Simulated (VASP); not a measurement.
# Cd15S15Cl (a cell with a defect) in VASP: single point with PBEsol

Aim: the single point of Cd15S15Cl (a cell with a defect) with PBEsol.

Program: VASP 6.6.1. These are calculated values, not measurements. Logs are shortened: lines on timing, memory, paths and dates and some standing lists are left out, and cuts for length are marked.

## Step 1: The cell of the first run

The cell holds a defect, 31 atoms: a = 8.247 Å, b = 14.284 Å, c = 6.711 Å, α = 90.00°, β = 90.00°, γ = 90.00°.

## Step 2: Single point, PBEsol, collinear spin

Input file INCAR:

```
SYSTEM = Cd15S15Cl
PREC = Accurate ; ENCUT = 400
EDIFF = 1E-6 ; ISMEAR = -1
SIGMA = 0.05 ; LREAL = Auto
LASPH = .True. ; NELM = 200
ALGO = Normal ; ISIF = 2
LWAVE = .False. ; LCHARG = .True.
ISPIN = 2 ; MAGMOM = 0 0 0.429 0.429 0 0 0 0 0 0.429 0 0 0 0 0 0.429 0 0 0.429 0 0 0 0 0.429 0 0 0 0 0 0 0.429
LORBIT = 11 ; GGA = PS
LELF = .True. ; LVHAR = .True.
NBANDS = 164 ; NELECT = 279.0
ISYM = 0 ; GGA_COMPAT = .False.
```

Input file KPOINTS:

```
Automatic mesh
0
Gamma
  1 1 1
  0.25 0.25 0.25
```

Input file POSCAR:

```
Cd15S15Cl
1.0
    8.2470030000      0.0000000000      0.0000000000
    0.0000000000     14.2842280000      0.0000000000
    0.0000000000      0.0000000000      6.7106280000
Cd S Cl
15 15 1
Direct
    0.2542690000      0.0810820000      0.4948640000
    0.7603830000      0.0801450000      0.4967510000
    0.5081250000      0.3356240000      0.4989000000
    0.2527000000      0.5799950000      0.5178000000
    0.9945140000      0.8443080000      0.4995430000
    0.7520830000      0.5883920000      0.5219860000
    0.4991100000      0.8384090000      0.5057480000
    0.0157300000      0.1811140000      0.0024310000
    0.4798000000      0.1722290000      0.0225160000
    0.2477710000      0.4200750000      0.0049270000
    0.0242550000      0.6669140000      0.9820320000
    0.7437190000      0.4103150000      0.9808710000
    0.4770650000      0.6650700000      0.9736250000
    0.2647610000      0.9158530000      0.0200650000
    0.7407480000      0.9098140000      0.0229550000
    0.0179290000      0.1599150000      0.4086860000
    0.4956290000      0.1735380000      0.3846110000
    0.0028780000      0.6685220000      0.3781530000
    0.7317260000      0.4187350000      0.4029400000
    0.5135610000      0.6551750000      0.3752070000
    0.2286150000      0.9061140000      0.3758120000
    0.7494770000      0.9279010000      0.3691140000
    0.2515190000      0.0863590000      0.8664660000
    0.9894020000      0.3393810000      0.8760930000
    0.7582410000      0.0840600000      0.8799260000
    0.5132680000      0.3141350000      0.8819200000
    0.2426020000      0.5823910000      0.8680210000
    0.9994870000      0.8380740000      0.8761220000
    0.7547740000      0.5796440000      0.8684520000
    0.5038790000      0.8255520000      0.8779250000
    0.2575700000      0.4128020000      0.3815410000
```

Potentials or basis: VASP PAW PBE potentials, release 64 (Cd, S, Cl).

On the command line:

```console
cat potpaw_PBE.64/Cd/POTCAR potpaw_PBE.64/S/POTCAR potpaw_PBE.64/Cl/POTCAR > POTCAR
mpirun -np 1 vasp_std > vasp.out
```

OUTCAR:

```text
SYSTEM = Cd15S15Cl
   PREC = Accurate
   ENCUT = 400
   EDIFF = 1E-6
   ISMEAR = -1
   LREAL = Auto
   LASPH = .True.
   NELM = 200
   ISIF = 2
   ISPIN = 2
   LORBIT = 11
   GGA = PS
   NELECT = 279.0
   ISYM = 0

 ion  position               nearest neighbor table
   1  0.254  0.081  0.495-  16 2.32  23 2.49  17 2.50  21 2.63
   2  0.760  0.080  0.497-  22 2.34  16 2.48  25 2.57  17 2.67
   3  0.508  0.336  0.499-  19 2.29  17 2.44  31 2.47  26 2.59
   4  0.253  0.580  0.518-  27 2.35  31 2.56  20 2.59  18 2.59  13 3.78
   5  0.995  0.844  0.500-  21 2.28  22 2.51  28 2.53  18 2.64
   6  0.752  0.588  0.522-  29 2.33  20 2.40  18 2.55  19 2.56
   7  0.499  0.838  0.506-  30 2.50  21 2.58  22 2.60  20 2.76
   8  0.016  0.181  0.002-  24 2.42  23 2.54  25 2.67  16 2.74
   9  0.480  0.172  0.023-  26 2.25  17 2.43  23 2.48  25 2.79
  10  0.248  0.420  0.005-  27 2.49  31 2.53  24 2.57  26 2.79
  11  0.024  0.667  0.982-  27 2.30  28 2.55  29 2.66  18 2.66  13 3.73
  12  0.744  0.410  0.981-  24 2.37  26 2.44  29 2.54  19 2.84
  13  0.477  0.665  0.974-  27 2.37  30 2.39  29 2.69  20 2.72  11 3.73   4 3.78
  14  0.265  0.916  0.020-  21 2.41  30 2.54  28 2.64  23 2.65
  15  0.741  0.910  0.023-  22 2.34  30 2.49  28 2.56  25 2.67
  16  0.018  0.160  0.409-   1 2.32   2 2.48   8 2.74
  17  0.496  0.174  0.385-   9 2.43   3 2.44   1 2.50   2 2.67
  18  0.003  0.669  0.378-   6 2.55   4 2.59   5 2.64  11 2.66
  19  0.732  0.419  0.403-   3 2.29   6 2.56  12 2.84
  20  0.514  0.655  0.375-   6 2.40   4 2.59  13 2.72   7 2.76
  21  0.229  0.906  0.376-   5 2.28  14 2.41   7 2.58   1 2.63
  22  0.749  0.928  0.369-  15 2.34   2 2.34   5 2.51   7 2.60
  23  0.252  0.086  0.866-   9 2.48   1 2.49   8 2.54  14 2.65
  24  0.989  0.339  0.876-  12 2.37   8 2.42  10 2.57
  25  0.758  0.084  0.880-   2 2.57   8 2.67  15 2.67   9 2.79
  26  0.513  0.314  0.882-   9 2.25  12 2.44   3 2.59  10 2.79
  27  0.243  0.582  0.868-  11 2.30   4 2.35  13 2.37  10 2.49
  28  0.999  0.838  0.876-   5 2.53  11 2.55  15 2.56  14 2.64
  29  0.755  0.580  0.868-   6 2.33  12 2.54  11 2.66  13 2.69
  30  0.504  0.826  0.878-  13 2.39  15 2.49   7 2.50  14 2.54
  31  0.258  0.413  0.382-   3 2.47  10 2.53   4 2.56

IMPORTANT INFORMATION: All symmetrisations will be switched off!
NOSYMM: (Re-)initialisation of all symmetry stuff for point group C_1.

----------------------------------------------------------------------------------------

                                     Primitive cell

  volume of cell :     790.5259

  direct lattice vectors                    reciprocal lattice vectors
     8.247003000  0.000000000  0.000000000     0.121256170  0.000000000  0.000000000
     0.000000000 14.284228000  0.000000000     0.000000000  0.070007284  0.000000000
     0.000000000  0.000000000  6.710628000     0.000000000  0.000000000  0.149017350

  length of vectors
     8.247003000 14.284228000  6.710628000     0.121256170  0.070007284  0.149017350

  position of ions in fractional coordinates (direct lattice)
     0.254269000  0.081082000  0.494864000
     0.760383000  0.080145000  0.496751000
     0.508125000  0.335624000  0.498900000
     0.252700000  0.579995000  0.517800000
     0.994514000  0.844308000  0.499543000
     0.752083000  0.588392000  0.521986000
[... 23 lines left out ...]
     0.503879000  0.825552000  0.877925000
     0.257570000  0.412802000  0.381541000

  ion indices of the primitive-cell ions
   primitive index   ion index
                 1           1
                 2           2
                 3           3
                 4           4
                 5           5
                 6           6
[... 23 lines left out ...]
                30          30
                31          31

----------------------------------------------------------------------------------------

 KPOINTS: Automatic mesh

Automatic generation of k-mesh.
 Grid dimensions read from file:
 generate k-points for:    1    1    1

 Generating k-lattice:

  Cartesian coordinates                     Fractional coordinates (reciprocal lattice)
     0.121256170  0.000000000  0.000000000     1.000000000  0.000000000  0.000000000
     0.000000000  0.070007284  0.000000000     0.000000000  1.000000000  0.000000000
     0.000000000  0.000000000  0.149017350     0.000000000  0.000000000  1.000000000

  Length of vectors
     0.121256170  0.070007284  0.149017350

  Shift w.r.t. Gamma in fractional coordinates (k-lattice)
     0.250000000  0.250000000  0.250000000

 Subroutine IBZKPT returns following result:
 ===========================================

 Found      4 irreducible k-points:

 Following reciprocal coordinates:
            Coordinates               Weight
  0.250000  0.250000  0.250000      2.000000
 -0.250000 -0.250000  0.250000      2.000000
  0.250000 -0.250000 -0.250000      2.000000
 -0.250000  0.250000 -0.250000      2.000000
   k-points           NKPTS =      4   k-points in BZ     NKDIM =      4   number of bands    NBANDS=    164
   number of dos      NEDOS =    301   number of ions     NIONS =     31
   total plane-waves  NPLWV = 248832
   dimension x,y,z NGX =    54 NGY =   96 NGZ =   48
   dimension x,y,z NGXF=   108 NGYF=  192 NGZF=   96
   ions per type =              15  15   1
   NGX,Y,Z   is equivalent  to a cutoff of  10.89, 11.17, 11.89 a.u.
   NGXF,Y,Z  is equivalent  to a cutoff of  21.77, 22.35, 23.78 a.u.
 SYSTEM =  Cd15S15Cl
   PREC   = accura    normal or accurate (medium, high low for compatibility)
   ISTART =      0    job   : 0-new  1-cont  2-samecut
   ICHARG =      2    charge: 1-file 2-atom 10-const
   ISPIN  =      2    spin polarized calculation?
   LNONCOLLINEAR =      F non collinear calculations
   LSORBIT =      F    spin-orbit coupling
   LASPH  =      T    aspherical Exc in radial PAW
   ENCUT  =  400.0 eV  29.40 Ry    5.42 a.u.  13.45 23.29 10.94*2*pi/ulx,y,z
   NELM   =    200;   NELMIN=  2; NELMDL= -5     # of ELM steps
   EDIFF  = 0.1E-05   stopping-criterion for ELM
   LREAL  =      T    real-space projection
   EDIFFG = 0.1E-04   stopping-criterion for IOM
   NSW    =      0    number of steps for IOM
   IBRION =     -1    ionic relax: 0-MD 1-quasi-New 2-CG
   NFREE  =      0    steps in history (QN), initial steepest desc. (CG)
   ISIF   =      2    stress and relaxation
   ISYM   =      0    0-nonsym 1-usesym 2-fastsym
   POTIM  = 0.5000    time-step for ionic-motion
   TEBEG  =    0.0;   TEEND  =   0.0 temperature during run
   PSTRESS=    0.0 pullay stress
   NELECT =     279.0000    total number of electrons
   NUPDOWN=      -1.0000    fix difference up-down
   EMIN   =  10.00;   EMAX   =-10.00  energy-range for DOS
   EFERMI =   0.00;   METHOD = LEGACY
   ISMEAR =    -1;   SIGMA  =   0.05  broadening in eV -4-tet -1-fermi 0-gaus
   EFERMI_NEDOS =   21; number of points for ismear=-14 and -15
   IALGO  =     38    algorithm
   IMIX   =      4    mixing-type and parameters
     AMIX     =   0.40;   BMIX     =  1.00
     AMIX_MAG =   1.60;   BMIX_MAG =  1.00
  volume/ion in A,a.u.               =      25.50       172.09
  Fermi-wavevector in a.u.,A,eV,Ry     =   1.156922  2.186266 18.210980  1.338469
  Thomas-Fermi vector in A             =   2.293538
   LORBIT       =     11    0 simple, 1 ext, 2 COOP (PROOUT), +10 PAW based schemes
   GGA     = PS    functional components
   LHFCALC =     F    Hartree Fock is set to
   AEXX    =    0.0000 exact exchange contribution
   IVDW    =     0    specifies the selected vdW correction
   LEPSILON=     F    determine dielectric tensor
   LRPA    =     F    only Hartree local field effects (RPA)
 spin polarized calculation
  energy-cutoff  :      400.00
  volume of cell :      790.53
 maximum number of plane-waves:     14376
 NGX is ok and might be reduce to    54

 number of electron     279.0000000 magnetization       0.0032482

 Free energy of the ion-electron system (eV)
  ---------------------------------------------------
  ext. energy  EPLUGINS =         0.00000000
  ---------------------------------------------------
  free energy    TOTEN  =       -95.31513505 eV

  energy without entropy =      -95.24603221  energy(sigma->0) =      -95.28058363

 E-fermi :   3.3006     XC(G=0):  -9.2643

 val. band max:        3.2954244345   @ k =   0.2500   0.2500   0.2500
 cond. band min:       3.3053577965   @ k =   0.2500  -0.2500  -0.2500
 fundamental gap:      0.0099333621
 Fermi energy:         3.3005818810

 spin component 1

 k-point     1 :       0.2500    0.2500    0.2500
  band No.  band energies     occupation
      1     -14.4768      1.00000
      2     -12.3798      1.00000
      3     -11.7977      1.00000
      4     -11.6412      1.00000
      5     -11.5593      1.00000
      6     -11.2530      1.00000
[... 605 lines left out ...]
    150       5.1199      0.00000
    151       5.2518      0.00000
 Fermi energy:         3.3005818810

 spin component 2

 k-point     1 :       0.2500    0.2500    0.2500
  band No.  band energies     occupation
      1     -14.4767      1.00000
      2     -12.3797      1.00000
      3     -11.7976      1.00000
      4     -11.6411      1.00000
      5     -11.5592      1.00000
      6     -11.2530      1.00000
[... 605 lines left out ...]
    150       5.1200      0.00000
    151       5.2520      0.00000
 [bands above 151 left out]

------------------------ aborting loop because EDIFF is reached ----------------------------------------

  FORCE on cell =-STRESS in cart. coord.  units (eV):
  Direction    XX          YY          ZZ          XY          YZ          ZX
  --------------------------------------------------------------------------------------
  -------------------------------------------------------------------------------------
  Total       23.8907598     24.8531927     25.3624099      0.9446265     -2.4351950     -0.9705905
  in kB       48.4199631     50.3705483     51.4025909      1.9144966     -4.9354667     -1.9671186
  external PRESSURE =      50.0643674 kB  Pullay stress =       0.0000000 kB

 VOLUME and BASIS-vectors are now :
 -----------------------------------------------------------------------------
  energy-cutoff  :      400.00
  volume of cell :      790.53
      direct lattice vectors                 reciprocal lattice vectors
     8.247003000  0.000000000  0.000000000     0.121256170  0.000000000  0.000000000
     0.000000000 14.284228000  0.000000000     0.000000000  0.070007284  0.000000000
     0.000000000  0.000000000  6.710628000     0.000000000  0.000000000  0.149017350

 POSITION                                       TOTAL-FORCE (eV/Angst)
 -----------------------------------------------------------------------------------
      2.09696      1.15819      3.32085         0.575488     -0.562498      0.037531
      6.27088      1.14481      3.33351         0.079056      1.687503      0.742553
      4.19051      4.79413      3.34793        -0.138193     -0.603611      0.833639
      2.08402      8.28478      3.47476         0.074004      0.698067     -1.620329
      8.20176     12.06029      3.35225        -1.488607     -1.283047      0.750792
      6.20243      8.40473      3.50285         0.581837     -0.768304     -1.313247
[... 23 lines left out ...]
      4.15549     11.79237      5.89143        -0.168482      0.885524     -0.147822
      2.12418      5.89656      2.56038        -0.861960      0.084552      0.069404
 -----------------------------------------------------------------------------------
    total drift:                                0.000577      0.005789     -0.006518

  FREE ENERGIE OF THE ION-ELECTRON SYSTEM (eV)
  ---------------------------------------------------
  free  energy   TOTEN  =       -95.3151350496 eV

  energy  without entropy=      -95.2460322147  energy(sigma->0) =      -95.28058363

 total charge

# of ion       s       p       d       tot
------------------------------------------
    1        0.463   0.378   9.561  10.402
    2        0.452   0.357   9.560  10.368
    3        0.472   0.385   9.571  10.428
    4        0.459   0.328   9.563  10.349
    5        0.466   0.377   9.561  10.404
    6        0.465   0.401   9.561  10.426
[... 23 lines left out ...]
   30        1.334   2.394   0.000   3.728
   31        1.598   3.503   0.000   5.101
--------------------------------------------------
tot         28.410  44.501 143.394 216.304

 magnetization (x)

# of ion       s       p       d       tot
------------------------------------------
    1        0.000   0.000  -0.000   0.000
    2        0.000   0.000  -0.000   0.000
    3        0.000   0.000  -0.000   0.000
    4        0.000   0.000  -0.000   0.000
    5        0.000   0.000  -0.000   0.000
    6        0.000   0.000  -0.000   0.000
[... 23 lines left out ...]
   30        0.000  -0.000   0.000   0.000
   31        0.000   0.000   0.000   0.000
--------------------------------------------------
tot          0.000   0.000  -0.000   0.000
```

Run time: 32 min. Hardware: 1 thread of Intel Xeon 8259CL, shared host; peak memory 1 GiB.

What came out:

```yaml
Free_energy: -95.3151 eV
Largest_force: 3.049 eV/Å
Net_moment: 0.00 μB per cell
Valence_electrons_inside_the_program's_atomic_spheres: Cd 10.40, 10.37, 10.43, 10.35, 10.29, 10.30, 10.44, 10.36, 10.33 (each value once); S 3.70, 3.72, 3.68, 3.69, 3.75, 3.71, 3.67, 3.74, 3.78, 3.73 (each value once); Cl 5.10
```

Forces on the atoms (eV/Å):
```
Cd   0.575 -0.562  0.038
Cd   0.079  1.688  0.743
Cd  -0.138 -0.604  0.834
Cd   0.074  0.698 -1.620
Cd  -1.489 -1.283  0.751
Cd   0.582 -0.768 -1.313
Cd  -0.003 -0.553 -0.532
Cd  -0.508 -0.588  0.704
Cd   0.467 -2.290  0.265
Cd  -0.132 -1.082 -0.638
Cd  -2.075  0.991  0.972
Cd  -0.138  0.554  1.275
Cd   1.514 -0.557  1.060
Cd  -0.383  0.414 -1.018
Cd   0.433  0.661 -1.583
S   -1.147  0.933 -1.287
S    0.388 -0.968  0.302
S    0.201  0.007 -0.257
S    1.432  0.855 -1.254
S   -1.281  1.139 -0.586
S    2.325  1.019  0.042
S   -0.623 -1.510  0.936
S    0.076 -0.822  0.709
S    1.424  0.080 -0.241
S   -0.371 -0.219  0.336
S   -0.962  2.718 -0.991
S    0.731 -1.294  0.419
S    0.148 -0.145  0.165
S   -0.167  0.518  1.849
S   -0.168  0.886 -0.148
Cl  -0.862  0.085  0.069
```

Caveat: the k points lie up to 0.47 Å⁻¹ apart; the cell carries a net charge on a neutralising background, which shifts energy and pressure; the cell is charged against a uniform background, so pressure and absolute levels hang on convention; the PAW data sets were made with another functional, which shifts forces and pressure a little.
